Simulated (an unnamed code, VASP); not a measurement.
Two plane-wave programs on SiC

Contents of POSCAR:

```
SiC
1.0
    3.0752975751      0.0000000000      0.0000000000
   -1.5376487876      2.6632858243      0.0000000000
    0.0000000000      0.0000000000      5.1493078206
Si C
2 2
Direct
    0.3333333333      0.6666666667      0.4996013827
    0.6666666667      0.3333333333      0.9996013827
    0.3333333333      0.6666666667      0.8753986173
    0.6666666667      0.3333333333      0.3753986173
```

File INCAR.step1:

```
SYSTEM = SiC
ALGO = Normal
EDIFF = 1E-4
ENCUT = 520
GGA = PE
ISMEAR = 0
LASPH = .True.
LCHARG = .False.
LREAL = .False.
LWAVE = .True.
NELM = 60
PREC = Accurate
SIGMA = 0.02
```

The input INCAR.step2:

```
SYSTEM = SiC
ALGO = Normal
EDIFF = 1E-6
EDIFFG = -0.008
ENCUT = 520
IBRION = 2
ISIF = 2
ISMEAR = 0
ISTART = 1
LASPH = .True.
LCHARG = .False.
LMIXTAU = .True.
LREAL = .False.
LWAVE = .False.
METAGGA = R2SCAN
NELM = 60
NSW = 60
PREC = Accurate
SIGMA = 0.02
```

Contents of KPOINTS:

```
k-points
0
Gamma
  12 12 6
  0 0 0
```

Input for the unnamed code:

```yaml
crystal:
  lattice:
    - [3.0752975751, 0.0, 0.0]
    - [-1.5376487876, 2.6632858243, 0.0]
    - [0.0, 0.0, 5.1493078206]
  atoms:
    - { symbol: Si, position: [0.3333333333, 0.6666666667, 0.4996013827] }
    - { symbol: Si, position: [0.6666666667, 0.3333333333, 0.9996013827] }
    - { symbol: C, position: [0.3333333333, 0.6666666667, 0.8753986173] }
    - { symbol: C, position: [0.6666666667, 0.3333333333, 0.3753986173] }
basis:
  ecutwfc: 500
kpoints:
  mp_grid: { grid: [12, 12, 6] }
hamiltonian:
  xc: r2scan
scf:
  occupations: { method: gaussian, width: 0.02 }
output:
  forces: true
  stress: true
  eigenvalues: true
relax:
  adjacent_minimum: "off"
  f_tol: 0.008
  max_steps: 40
```

Change from the starting cell: strain along c alone, the other axes held, atoms relaxed: +2.0 %.

Alike in both runs: task relaxation of the atoms; functional r2SCAN; k mesh 12 × 12 × 6; occupations gaussian, width 0.02 eV; no spin polarisation.

```csv
,VASP,unnamed code
version,VASP 6.6.1,unnamed code
potentials or method,"VASP PAW PBE potentials, release 64 (Si, C)","scalar-relativistic, plane waves, PAW"
plane-wave cutoff (eV),520,500
valence electrons in the cell,16,16
```

```tsv
	VASP	unnamed code	unnamed code less VASP
gap on the k mesh at the Fermi level, each at its own relaxed structure (eV)	2.55	2.55	-0.006
```

VASP's potentials were made for PBE, not for r2SCAN. The unnamed code's warnings: stress scf threshold loose.

How long it took:

|  | unnamed code | VASP |
| --- | --- | --- |
| wall time | 31 s | not given |
| run on | 1 thread | 1 core |
| processor | Intel Xeon Platinum 8375C (Ice Lake) | AMD EPYC 9R45 (Zen 5) |
| launch command | `dft run input.yaml --threads 1 --pin off --max-ram 2560MiB --backend cpu --events-out ev --progress --plain --runs-dir out` | `mpirun -np 1 vasp_std > vasp.out` |

Each time is that of a single run on a host shared with other jobs, which can slow it. The unnamed code's time covers its whole relaxation, of 4 steps. The unnamed code was a development build. These times show the scale of the cost.
